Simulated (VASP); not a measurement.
Set up this calculation in VASP 6.6.1, as the native input.

| Property | Result |
| --- | --- |
| Task | single point |
| Functional | PBE |
| Potentials or basis | VASP PAW PBE potentials, release 64 (B, N) |
| Cutoff | 600 eV |
| k mesh | 12 × 12 × 6 |
| Occupations | gaussian, width 0.05 eV |
| Spin | no spin polarisation |
| Dipole correction | no |
| Further INCAR settings | ALGO = Normal; EDIFF = 1e-06; NBANDS = 16 |

The structure of BN lies in POSCAR:

```
BN
1.0
    2.5023501209      0.0000000000      0.0000000000
   -1.2511750604      2.1670987739      0.0000000000
    0.0000000000      0.0000000000      4.4028850377
B N
2 2
Direct
    0.6666666667      0.3333333333      0.9998064452
    0.3333333333      0.6666666667      0.4998064452
    0.6666666667      0.3333333333      0.6133579732
    0.3333333333      0.6666666667      0.1133579732
```

This cell differs from its parent crystal: atoms shifted along a free coordinate, c/a of the conventional cell at fixed volume 1.7595.

The input as run:

INCAR

```
PREC = Accurate ; ENCUT = 600
EDIFF = 1E-6 ; ISMEAR = 0
SIGMA = 0.05 ; LREAL = F
LASPH = T ; NELM = 120
ALGO = Normal ; ISIF = 2
LWAVE = F ; LCHARG = T
GGA = PE ; LELF = T
LVHAR = T ; NBANDS = 16
GGA_COMPAT = F
```

KPOINTS

```
regular mesh
0
Gamma
  12 12 6
```

Potentials or basis: VASP PAW PBE potentials, release 64 (B, N).

The run is started by

```console
$ cat potpaw_PBE.64/B/POTCAR potpaw_PBE.64/N/POTCAR > POTCAR
$ mpirun -np 1 vasp_std > vasp.out
```

It gave:

* Pressure: 4.9 GPa
* Largest force: 0.699 eV/Å
* Band gap on the k mesh: 5.67 eV (least direct gap 6.35 eV)

Caveat: the stress differs along the axes, from -29 to 22 GPa.

Run time: 23 s on 1 thread of Intel Xeon 8481C, with other jobs on the host, peak memory 0.15 GiB.
